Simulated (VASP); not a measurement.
A run of VASP 6.6.1 is set up as follows.

File INCAR:

```
SYSTEM = GeB16N16
  ALGO = Normal
  EDIFF = 1E-6
  ENCUT = 520
  GGA = CA
  GGA_COMPAT = .FALSE.
  ISIF = 2
  ISMEAR = 0
  LASPH = .TRUE.
  LCHARG = .FALSE.
  LREAL = Auto
  LWAVE = .FALSE.
  NBANDS = 93
  NELM = 120
  NELMDL = -8
  PREC = Accurate
  SIGMA = 0.05
```

Contents of KPOINTS:

```
k-points
0
G
  1 1 1
  0 0 0
```

File POSCAR:

```
GeB16N16
1.0
   10.0400000000      0.0000000000      0.0000000000
   -5.0200000000      8.6948950000      0.0000000000
    0.0000000000      0.0000000000     13.0000000000
B N Ge
16 16 1
Direct
    0.0011363238     -0.0015430894      0.0762094615
   -0.0015899117      0.2475944793      0.0805486154
    0.0012274600      0.4999136850      0.0749558462
    0.0011039355      0.7490999029      0.0730332308
    0.2510521139     -0.0014411905      0.0743335385
    0.2522832453      0.2469826260      0.0826871538
    0.2521737262      0.5025677711      0.0863423846
    0.2509031067      0.7494793209      0.0745102308
    0.5010486208     -0.0010874197      0.0761178462
    0.5015913692      0.2489052484      0.0745655385
    0.5018483113      0.4995514034      0.0755329231
    0.5016463319      0.7495261300      0.0767390000
    0.7507795666     -0.0012625799      0.0765673077
    0.7508104372      0.2489415916      0.0755899231
    0.7510805698      0.4989691077      0.0730171538
    0.7511137595      0.7491149692      0.0744221538
    0.1674695076      0.0810692941      0.0760413846
    0.1679440692      0.3322684173      0.0834309231
    0.1671757687      0.5837190673      0.0756789231
    0.1675999431      0.8324427149      0.0728870000
    0.4179484814      0.0823047317      0.0751930769
    0.4189023408      0.3325606577      0.0758204615
    0.4193547683      0.5834918075      0.0779949231
    0.4178964358      0.8325301226      0.0766735385
    0.6678826722      0.0824099658      0.0764724615
    0.6680202251      0.3322968247      0.0737103846
    0.6680017120      0.5824685635      0.0733203846
    0.6680959045      0.8326679046      0.0757946923
    0.9176077407      0.0820154815      0.0776504615
    0.9177245537      0.3325859599      0.0771275385
    0.9174850292      0.5824284250      0.0727443077
    0.9175882417      0.8322197105      0.0741915385
    0.2038365594      0.3597563858      0.2477886154
```

Potentials or basis: VASP PAW LDA potentials, release 64 (B, N, Ge_d).

Run with:

```console
$ cat potpaw_LDA.64/B/POTCAR potpaw_LDA.64/N/POTCAR potpaw_LDA.64/Ge_d/POTCAR > POTCAR
$ mpirun -np 1 vasp_gam > vasp.out
```

(1) Predict the largest force.

Answers

(1) 0.160 eV/Å.

Caveat: the k points lie up to 0.72 Å⁻¹ apart; there is no dipole correction, which matters where the two faces differ.

The LDA single point behind this (33 atoms in its input) took 5.3 min of wall time on one MPI rank of Intel Xeon 8481C. The host was shared with other jobs, which can slow a run.
